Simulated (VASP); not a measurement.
# MnAg (Pmma) in VASP: single point with PBE

Aim: the single point of MnAg with PBE.

All numbers are computed with VASP 6.6.1; they aren't measurements. Logs are shortened: lines on timing, memory, paths and dates and some standing lists are left out, and cuts for length are marked.

## 1. The cell of the first run

It takes space group Pmma (No. 51, orthorhombic). Conventional cell: a = 4.640 Å, b = 2.992 Å, c = 4.892 Å, α = 90.00°, β = 90.00°, γ = 90.00°. Ag (site symmetry mm2) has 8 Mn at 2.85 to 2.89 Å and 4 Ag at 2.90 to 2.99 Å within 3.7 Å. Within 3.7 Å of Mn (site symmetry mm2) lie 8 Ag at 2.85 to 2.89 Å and 4 Mn at 2.92 to 2.99 Å.

## 2. Single point, PBE

Contents of POSCAR:

```
MnAg
1.0
    4.6400540000      0.0000000000      0.0000000000
    0.0000000000      2.9917320000      0.0000000000
    0.0000000000      0.0000000000      4.8921230000
Ag Mn
2 2
Direct
    0.2500000000      0.0000000000      0.1770000000
    0.7500000000      0.0000000000      0.8230000000
    0.2500000000      0.5000000000      0.6820000000
    0.7500000000      0.5000000000      0.3180000000
```

Contents of INCAR.step1:

```
PREC = Accurate
ENCUT = 520
EDIFF = 1E-6
ISMEAR = -1
SIGMA = 0.1
LREAL = False
LASPH = True
NELM = 60
ALGO = Normal
ISIF = 2
LWAVE = False
LCHARG = True
LMAXMIX = 4
GGA = PE
NBANDS = 32
```

Contents of KPOINTS.step1:

```
Automatic mesh
0
Gamma
  7 11 7
```

Contents of INCAR.step2:

```
PREC = Accurate
ENCUT = 520
EDIFF = 1E-6
ISMEAR = -5
SIGMA = 0.1
LREAL = False
LASPH = True
NELM = 60
ALGO = Normal
ISIF = 2
LWAVE = False
LCHARG = False
LMAXMIX = 4
GGA = PE
LORBIT = 11
NEDOS = 2001
ICHARG = 11
```

Contents of KPOINTS.step2:

```
Automatic mesh
0
Gamma
  11 17 11
```

Potentials or basis: VASP PAW PBE potentials, release 64 (Ag, Mn_pv).

Launch:

```
> cat potpaw_PBE.64/Ag/POTCAR potpaw_PBE.64/Mn_pv/POTCAR > POTCAR
> cp INCAR.step1 INCAR
> cp KPOINTS.step1 KPOINTS
> mpirun -np 1 vasp_std > vasp.out
> cp INCAR.step2 INCAR
> cp KPOINTS.step2 KPOINTS
> mpirun -np 1 vasp_std > vasp.out
```

OUTCAR:

```text
PREC = Accurate
   ENCUT = 520
   EDIFF = 1E-6
   ISMEAR = -5
   LREAL = False
   LASPH = True
   NELM = 60
   ISIF = 2
   GGA = PE
   LORBIT = 11
   ICHARG = 11

 ion  position               nearest neighbor table
   1  0.250  0.000  0.177-   4 2.85   4 2.85   4 2.85   4 2.85   3 2.85   3 2.85   3 2.89   3 2.89
                             2 2.90   2 2.90
   2  0.750  0.000  0.823-   3 2.85   3 2.85   3 2.85   3 2.85   4 2.85   4 2.85   4 2.89   4 2.89
                             1 2.90   1 2.90
   3  0.250  0.500  0.682-   2 2.85   2 2.85   2 2.85   2 2.85   1 2.85   1 2.85   1 2.89   1 2.89
                             4 2.92   4 2.92
   4  0.750  0.500  0.318-   1 2.85   1 2.85   1 2.85   1 2.85   2 2.85   2 2.85   2 2.89   2 2.89
                             3 2.92   3 2.92

  LATTYP: Found a simple orthorhombic cell.
 ALAT       =     2.9917320000
 B/A-ratio  =     1.5509591100
 C/A-ratio  =     1.6352143173

  Lattice vectors:

 A1 = (   0.0000000000,  -2.9917320000,   0.0000000000)
 A2 = (   4.6400540000,   0.0000000000,   0.0000000000)
 A3 = (   0.0000000000,   0.0000000000,   4.8921230000)

Analysis of symmetry for initial positions (statically):
=====================================================================
 Subroutine PRICEL returns:
 Original cell was already a primitive cell.

 Routine SETGRP: Setting up the symmetry group for a
 simple orthorhombic supercell.

 Subroutine GETGRP returns: Found  8 space group operations
 (whereof  4 operations were pure point group operations)
 out of a pool of  8 trial point group operations.

The static configuration has the point symmetry C_2h.
 The point group associated with its full space group is D_2h.

Analysis of symmetry for dynamics (positions and initial velocities):
=====================================================================
 Subroutine PRICEL returns:
 Original cell was already a primitive cell.

 Routine SETGRP: Setting up the symmetry group for a
 simple orthorhombic supercell.

 Subroutine GETGRP returns: Found  8 space group operations
 (whereof  4 operations were pure point group operations)
 out of a pool of  8 trial point group operations.

The dynamic configuration has the point symmetry C_2h.
 The point group associated with its full space group is D_2h.

 Subroutine INISYM returns: Found  8 space group operations
 (whereof  4 operations are pure point group operations),
 and found     1 'primitive' translations

----------------------------------------------------------------------------------------

                                     Primitive cell

  volume of cell :      67.9115

  direct lattice vectors                    reciprocal lattice vectors
     4.640054000  0.000000000  0.000000000     0.215514733  0.000000000  0.000000000
     0.000000000  2.991732000  0.000000000     0.000000000  0.334254539  0.000000000
     0.000000000  0.000000000  4.892123000     0.000000000  0.000000000  0.204410233

  length of vectors
     4.640054000  2.991732000  4.892123000     0.215514733  0.334254539  0.204410233

  position of ions in fractional coordinates (direct lattice)
     0.250000000  0.000000000  0.177000000
     0.750000000  0.000000000  0.823000000
     0.250000000  0.500000000  0.682000000
     0.750000000  0.500000000  0.318000000

  ion indices of the primitive-cell ions
   primitive index   ion index
                 1           1
                 2           2
                 3           3
                 4           4

----------------------------------------------------------------------------------------

 KPOINTS: Automatic mesh

Automatic generation of k-mesh.
 Grid dimensions read from file:
 generate k-points for:   11   17   11

 Generating k-lattice:

  Cartesian coordinates                     Fractional coordinates (reciprocal lattice)
     0.019592248  0.000000000  0.000000000     0.090909091  0.000000000  0.000000000
     0.000000000  0.019662032  0.000000000     0.000000000  0.058823529  0.000000000
     0.000000000  0.000000000  0.018582748     0.000000000  0.000000000  0.090909091

  Length of vectors
     0.019592248  0.019662032  0.018582748

  Shift w.r.t. Gamma in fractional coordinates (k-lattice)
     0.000000000  0.000000000  0.000000000

 TETIRR: Found   6115 inequivalent tetrahedra from    12342

 Subroutine IBZKPT returns following result:
 ===========================================

 Found    324 irreducible k-points:

 Following reciprocal coordinates:
            Coordinates               Weight
  0.000000  0.000000  0.000000      1.000000
  0.090909  0.000000  0.000000      2.000000
  0.181818  0.000000  0.000000      2.000000
  0.272727  0.000000  0.000000      2.000000
  0.363636  0.000000  0.000000      2.000000
  0.454545  0.000000  0.000000      2.000000
[... 16 lines left out ...]
  0.363636  0.176471  0.000000      4.000000
  0.454545  0.176471  0.000000      4.000000
 [... further k-points ...]
   k-points           NKPTS =    324   k-points in BZ     NKDIM =    324   number of bands    NBANDS=     28
   number of dos      NEDOS =   2001   number of ions     NIONS =      4
   total plane-waves  NPLWV =  31104
   dimension x,y,z NGX =    36 NGY =   24 NGZ =   36
   dimension x,y,z NGXF=    72 NGYF=   48 NGZF=   72
   ions per type =               2   2
   NGX,Y,Z   is equivalent  to a cutoff of  12.90, 13.34, 12.23 a.u.
   NGXF,Y,Z  is equivalent  to a cutoff of  25.80, 26.67, 24.47 a.u.
 SYSTEM =  unknown system
   PREC   = accura    normal or accurate (medium, high low for compatibility)
   ISTART =      0    job   : 0-new  1-cont  2-samecut
   ICHARG =     11    charge: 1-file 2-atom 10-const
   ISPIN  =      1    spin polarized calculation?
   LNONCOLLINEAR =      F non collinear calculations
   LSORBIT =      F    spin-orbit coupling
   LASPH  =      T    aspherical Exc in radial PAW
   ENCUT  =  520.0 eV  38.22 Ry    6.18 a.u.   8.63  5.56  9.10*2*pi/ulx,y,z
   NELM   =     60;   NELMIN=  2; NELMDL=  0     # of ELM steps
   EDIFF  = 0.1E-05   stopping-criterion for ELM
   LREAL  =      F    real-space projection
   EDIFFG = 0.1E-04   stopping-criterion for IOM
   NSW    =      0    number of steps for IOM
   IBRION =     -1    ionic relax: 0-MD 1-quasi-New 2-CG
   NFREE  =      0    steps in history (QN), initial steepest desc. (CG)
   ISIF   =      2    stress and relaxation
   ISYM   =      2    0-nonsym 1-usesym 2-fastsym
   POTIM  = 0.5000    time-step for ionic-motion
   TEBEG  =    0.0;   TEEND  =   0.0 temperature during run
   PSTRESS=    0.0 pullay stress
   NELECT =      48.0000    total number of electrons
   NUPDOWN=      -1.0000    fix difference up-down
   EMIN   =  10.00;   EMAX   =-10.00  energy-range for DOS
   EFERMI =   0.00;   METHOD = LEGACY
   ISMEAR =    -5;   SIGMA  =   0.10  broadening in eV -4-tet -1-fermi 0-gaus
   EFERMI_NEDOS =   21; number of points for ismear=-14 and -15
   IALGO  =     38    algorithm
   IMIX   =      4    mixing-type and parameters
     AMIX     =   0.40;   BMIX     =  1.00
     AMIX_MAG =   1.60;   BMIX_MAG =  1.00
  volume/ion in A,a.u.               =      16.98       114.57
  Fermi-wavevector in a.u.,A,eV,Ry     =   1.458280  2.755749 28.933880  2.126580
  Thomas-Fermi vector in A             =   2.574983
   LORBIT       =     11    0 simple, 1 ext, 2 COOP (PROOUT), +10 PAW based schemes
   GGA     = PE    functional components
   LHFCALC =     F    Hartree Fock is set to
   AEXX    =    0.0000 exact exchange contribution
   IVDW    =     0    specifies the selected vdW correction
   LEPSILON=     F    determine dielectric tensor
   LRPA    =     F    only Hartree local field effects (RPA)
 non-spin polarized calculation
 Fermi weights with tetrahedron method with Bloechl corrections
  energy-cutoff  :      520.00
  volume of cell :       67.91
 maximum number of plane-waves:      1850
 NGX is ok and might be reduce to    36

 number of electron      48.0000012 magnetization

 Free energy of the ion-electron system (eV)
  ---------------------------------------------------
  ext. energy  EPLUGINS =         0.00000000
  ---------------------------------------------------
  free energy    TOTEN  =       -19.09304280 eV

  energy without entropy =      -19.09304280  energy(sigma->0) =      -19.09304280

 E-fermi :   6.8800     XC(G=0): -11.8469

 val. band max:        7.0364001241   @ k =   0.0000   0.0000   0.0000
 cond. band min:       6.8662676005   @ k =   0.4545   0.0000   0.2727
 fundamental gap:     -0.1701325236
 Fermi energy:         6.8799909170

 k-point     1 :       0.0000    0.0000    0.0000
  band No.  band energies     occupation
      1     -40.9123      2.00000
      2     -40.8955      2.00000
      3     -40.8720      2.00000
      4     -40.8693      2.00000
      5     -40.8626      2.00000
      6     -40.8567      2.00000
[... 20 lines left out ...]
     27       7.2811      0.00000
     28       7.3232      0.00000

 k-point     2 :       0.0909    0.0000    0.0000
  band No.  band energies     occupation
      1     -40.9121      2.00000
      2     -40.8960      2.00000
      3     -40.8718      2.00000
      4     -40.8692      2.00000
      5     -40.8625      2.00000
      6     -40.8569      2.00000
[... 20 lines left out ...]
     27       7.2891      0.00000
     28       7.2957      0.00000

 k-point     3 :       0.1818    0.0000    0.0000
  band No.  band energies     occupation
      1     -40.9116      2.00000
      2     -40.8975      2.00000
      3     -40.8712      2.00000
      4     -40.8689      2.00000
      5     -40.8622      2.00000
      6     -40.8572      2.00000
[... 616 lines left out ...]
      3     -40.8764      2.00000
      4     -40.8738      2.00000
      5     -40.8684      2.00000
      6     -40.8672      2.00000
[... 20 lines left out ...]
     27       7.2221      0.00000
     28       7.3111      0.00000

 k-point    24 :       0.4545    0.1765    0.0000
  band No.  band energies     occupation
      1     -40.9057      2.00000
      2     -40.9034      2.00000
      3     -40.8755      2.00000
      4     -40.8746      2.00000
      5     -40.8677      2.00000
      6     -40.8673      2.00000
[... 20 lines left out ...]
     27       7.1443      0.00000
     28       7.1765      0.00000

 [... further k-points ...]

------------------------ aborting loop because EDIFF is reached ----------------------------------------

  FORCE on cell =-STRESS in cart. coord.  units (eV):
  Direction    XX          YY          ZZ          XY          YZ          ZX
  --------------------------------------------------------------------------------------
  -------------------------------------------------------------------------------------
  Total       -8.8145610     -9.8575759     -9.4222867      0.0000000      0.0000000     -0.0000000
  in kB     -207.9544319   -232.5613941   -222.2919873      0.0000000      0.0000000     -0.0000000
  external PRESSURE =    -220.9359377 kB  Pullay stress =       0.0000000 kB

 VOLUME and BASIS-vectors are now :
 -----------------------------------------------------------------------------
  energy-cutoff  :      520.00
  volume of cell :       67.91
      direct lattice vectors                 reciprocal lattice vectors
     4.640054000  0.000000000  0.000000000     0.215514733  0.000000000  0.000000000
     0.000000000  2.991732000  0.000000000     0.000000000  0.334254539  0.000000000
     0.000000000  0.000000000  4.892123000     0.000000000  0.000000000  0.204410233

 POSITION                                       TOTAL-FORCE (eV/Angst)
 -----------------------------------------------------------------------------------
      1.16001      0.00000      0.86591        -0.000000     -0.000000      0.345610
      3.48004      0.00000      4.02622        -0.000000     -0.000000     -0.345610
      1.16001      1.49587      3.33643         0.000000      0.000000     -1.219349
      3.48004      1.49587      1.55570        -0.000000     -0.000000      1.219349
 -----------------------------------------------------------------------------------
    total drift:                                0.000000     -0.000000      0.000000

  FREE ENERGIE OF THE ION-ELECTRON SYSTEM (eV)
  ---------------------------------------------------
  free  energy   TOTEN  =       -19.0930427981 eV

  energy  without entropy=      -19.0930427981  energy(sigma->0) =      -19.09304280

 total charge

# of ion       s       p       d       tot
------------------------------------------
    1        0.464   0.350   9.061   9.875
    2        0.464   0.350   9.061   9.875
    3        0.261   6.155   4.991  11.407
    4        0.261   6.155   4.991  11.407
--------------------------------------------------
tot          1.451  13.010  28.103  42.564
```

Run time: 7.1 min. Hardware: 1 thread of Intel Xeon Platinum 8259CL at 2.50GHz (Skylake/Cascade Lake), shared host; peak memory 0.61 GiB.

What came out:

```
Valence electrons inside the program's atomic spheres : Ag 9.88; Mn 11.41
```

Caveat: the run has no spin polarisation.
